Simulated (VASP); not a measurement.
Wanted: the native input for a VASP 6.6.1 run.

```
Task                   : single point
Functional             : PBE
Potentials or basis    : VASP PAW PBE potentials, release 64 (Nb_sv, C)
Cutoff                 : 600 eV
k mesh                 : 4 × 4 × 4
Occupations            : gaussian, width 0.2 eV
Spin                   : no spin polarisation
Dipole correction      : no
Further INCAR settings : ALGO = Normal; EDIFF = 1e-06; NBANDS = 30
```

The structure of NbC7 lies in POSCAR:

```
NbC7
1.0
   -2.5510075507      2.5510075507      2.5510075507
    2.5510075507     -2.5510075507      2.5510075507
    2.5510075507      2.5510075507     -2.5510075507
Nb C
1 7
Direct
    0.0000000000      0.0000000000      0.0000000000
    0.5000297018      0.5000297018      0.5000297018
    0.0000000000      0.0000000000      0.4999702982
    0.0000000000      0.4999702982      0.0000000000
    0.4999702982      0.0000000000      0.0000000000
    0.0000000000      0.5000000000      0.5000000000
    0.5000000000      0.0000000000      0.5000000000
    0.5000000000      0.5000000000      0.0000000000
```

The cell was generated, and may not be a known phase.

These files were run (other wordings do the same):

INCAR

```
SYSTEM = NbC7
PREC = Accurate ; ENCUT = 600
EDIFF = 1E-6 ; ISMEAR = 0
SIGMA = 0.2 ; LREAL = .FALSE.
LASPH = .TRUE. ; NELM = 120
ALGO = Normal ; ISIF = 2
LWAVE = .FALSE. ; LCHARG = .FALSE.
GGA = PE ; NBANDS = 30
GGA_COMPAT = .FALSE.
```

KPOINTS

```
regular mesh
0
G
  4 4 4
  0 0 0
```

Potentials or basis: VASP PAW PBE potentials, release 64 (Nb_sv, C).

The run is started by

```sh
$ cat potpaw_PBE.64/Nb_sv/POTCAR potpaw_PBE.64/C/POTCAR > POTCAR
$ mpirun -np 1 vasp_std > vasp.out
```

It gave:

```yaml
Pressure: -0.6 GPa
Band_gap_on_the_k_mesh: zero (an odd number of electrons rules out a gap without spin polarisation)
```

Caveat: the k points lie up to 0.44 Å⁻¹ apart, too coarse for converged energies and pressures of a metal; an odd number of electrons without spin polarisation forces a metal; a magnetic or distorted state may lie lower.

It took 17 s on 1 thread of Intel Xeon 8481C, on a shared host, peak memory 0.2 GiB.
